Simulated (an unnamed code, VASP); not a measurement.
K in VASP and in the unnamed code

File INCAR:

```
SYSTEM = K
PREC = Accurate
ENCUT = 520
EDIFF = 1E-7
ISMEAR = -1
SIGMA = 0.08
LREAL = .False.
LASPH = .True.
NELM = 100
ALGO = Normal
ISIF = 2
LWAVE = .False.
LCHARG = .False.
NBANDS = 10
```

File KPOINTS:

```
Automatic mesh
0
Gamma
  12 12 12
  0 0 0
```

File POSCAR:

```
K
1.0
    0.0000000000      3.0931071270      3.0931071270
    3.0931071270      0.0000000000      3.0931071270
    3.0931071270      3.0931071270      0.0000000000
K
1
Direct
    0.0000000000      0.0000000000      0.0000000000
```

Input for the unnamed code:

```yaml
crystal:
  lattice:
    - [0.0, 3.093107127, 3.093107127]
    - [3.093107127, 0.0, 3.093107127]
    - [3.093107127, 3.093107127, 0.0]
  atoms:
    - { symbol: K, position: [0.0, 0.0, 0.0] }
kpoints:
  mp_grid: { grid: [12, 12, 12] }
scf:
  occupations: { method: fermi_dirac, width: 0.08 }
  initial_density: { chi_scale: 0.3 }
  mixing: { algorithm: msr1, beta: 0.1 }
hamiltonian:
  xc: lda
  pseudopotentials: { kind: paw }
output:
  forces: true
  stress: true
  eigenvalues: true
  populations: true
```

Alike in both runs: task single point; functional LDA; k mesh 12 × 12 × 12; occupations fermi-dirac, width 0.08 eV; no spin polarisation.

|  | VASP | unnamed code |
| --- | --- | --- |
| version | VASP 6.6.1 | unnamed code |
| potentials or method | VASP PAW LDA potentials, release 64 (K_sv) | PAW with the unnamed code's default frozen-core files, scalar-relativistic |
| plane-wave cutoff (eV) | 520 | 420 |
| valence electrons in the cell | 9 | 9 |

```csv
,VASP,unnamed code,unnamed code less VASP
gap on the k mesh at the Fermi level (eV),none,none,-
pressure (GPa),0.4,0.4,+0.02
```

LDA's correlation is that of Perdew and Zunger in VASP and of Perdew and Wang (1992) in the unnamed code. A gap of «none» marks a metal or a gap that the smearing closes.

Run times:

- unnamed code: 2.7 s of wall time on 1 thread of an Arm Neoverse V1, started by `dft run input.yaml --threads 1 --pin off --max-ram 2048MiB --backend cpu --events-out ev --progress --plain --runs-dir out`.

Each run was timed once on a shared host, so it is rough. A time includes anything else that the run computed. The unnamed code was a development build.
